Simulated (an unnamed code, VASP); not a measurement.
# TiAl: VASP beside the unnamed code

The input POSCAR:

```
TiAl
1.0
    2.8672622327      0.0000000000      0.0000000000
   -1.4336311163      2.4831219328      0.0000000000
    0.0000000000      0.0000000000      4.6780830000
Ti Al
1 1
Direct
   -0.1100248349     -0.0805437693      0.0000000000
    0.3333333333      0.6666666667      0.5000000000
```

Contents of INCAR.step1:

```
SYSTEM = TiAl
PREC     = Accurate       ! precision mode
ENCUT    = 520            ! plane-wave cutoff, eV
ISMEAR   = 0              ! smearing method
SIGMA    = 0.15           ! smearing width, eV
LREAL    = .FALSE.        ! projectors in reciprocal space
LASPH    = .TRUE.         ! aspherical terms in the spheres
NELM     = 80             ! most SCF steps
NBANDS   = 14             ! bands
GGA      = PE             ! functional
ALGO     = Normal         ! electronic algorithm
EDIFF    = 1E-4           ! SCF threshold, eV
LWAVE    = .TRUE.         ! write WAVECAR
LCHARG   = .FALSE.        ! write CHGCAR
```

File INCAR.step2:

```
SYSTEM = TiAl
PREC     = Accurate       ! precision mode
ENCUT    = 520            ! plane-wave cutoff, eV
EDIFF    = 1E-7           ! SCF threshold, eV
ISMEAR   = 0              ! smearing method
SIGMA    = 0.15           ! smearing width, eV
LREAL    = .FALSE.        ! projectors in reciprocal space
LASPH    = .TRUE.         ! aspherical terms in the spheres
NELM     = 80             ! most SCF steps
ALGO     = Normal         ! electronic algorithm
ISIF     = 2              ! what is computed and relaxed
LWAVE    = .FALSE.        ! write WAVECAR
LCHARG   = .FALSE.        ! write CHGCAR
METAGGA  = R2SCAN         ! meta-GGA
LMIXTAU  = .TRUE.       
NBANDS   = 14             ! bands
ISTART   = 1
```

Contents of KPOINTS:

```
Automatic mesh
0
G
  18 18 10
  0 0 0
```

Input for the unnamed code:

```yaml
crystal:
  lattice:
    - [2.8672622327, 0.0, 0.0]
    - [-1.4336311163, 2.4831219328, 0.0]
    - [0.0, 0.0, 4.678083]
  atoms:
    - { symbol: Ti, position: [-0.1100248349, -0.0805437693, 0.0] }
    - { symbol: Al, position: [0.3333333333, 0.6666666667, 0.5] }
basis:
  ecutwfc: 500
kpoints:
  mp_grid: { grid: [18, 18, 10] }
hamiltonian:
  xc: r2scan
scf:
  occupations: { method: gaussian, width: 0.15 }
output:
  forces: true
  stress: true
  eigenvalues: true
```

Alike in both runs: task single point; functional r2SCAN; k mesh 18 × 18 × 10; occupations gaussian, width 0.15 eV; no spin polarisation.

|  | VASP | unnamed code |
| --- | --- | --- |
| version | VASP 6.6.1 | unnamed code |
| potentials or method | VASP PAW PBE potentials, release 64 (Ti_sv, Al) | scalar-relativistic, plane waves, PAW |
| plane-wave cutoff (eV) | 520 | 500 |
| valence electrons in the cell | 15 | 15 |

```tsv
	VASP	unnamed code	unnamed code less VASP
gap on the k mesh at the Fermi level (eV)	none	none	-
pressure (GPa)	-0.2	-0.3	-0.08
traceless stress, the component that is largest in VASP (GPa)	-3.43	-3.43	+0.006
rms of the force components (eV/Å)	0.420	0.419	-0.0003
```

VASP's potentials were made for PBE, not for r2SCAN. Atom by atom the forces differ by 0.000 eV/Å (rms over components). A gap of «none» marks a metal or a gap that the smearing closes.

How long it took:

- unnamed code: 33 s of wall time on 1 thread of an Intel Xeon 6975P-C (Granite Rapids), started by `dft run input.yaml --threads 1 --pin off --max-ram 2560MiB --backend cpu --events-out ev --progress --plain --runs-dir out`.

Each time is that of a single run on a host shared with other jobs, which can slow it. A time includes anything else that the run computed. The unnamed code was a development build.
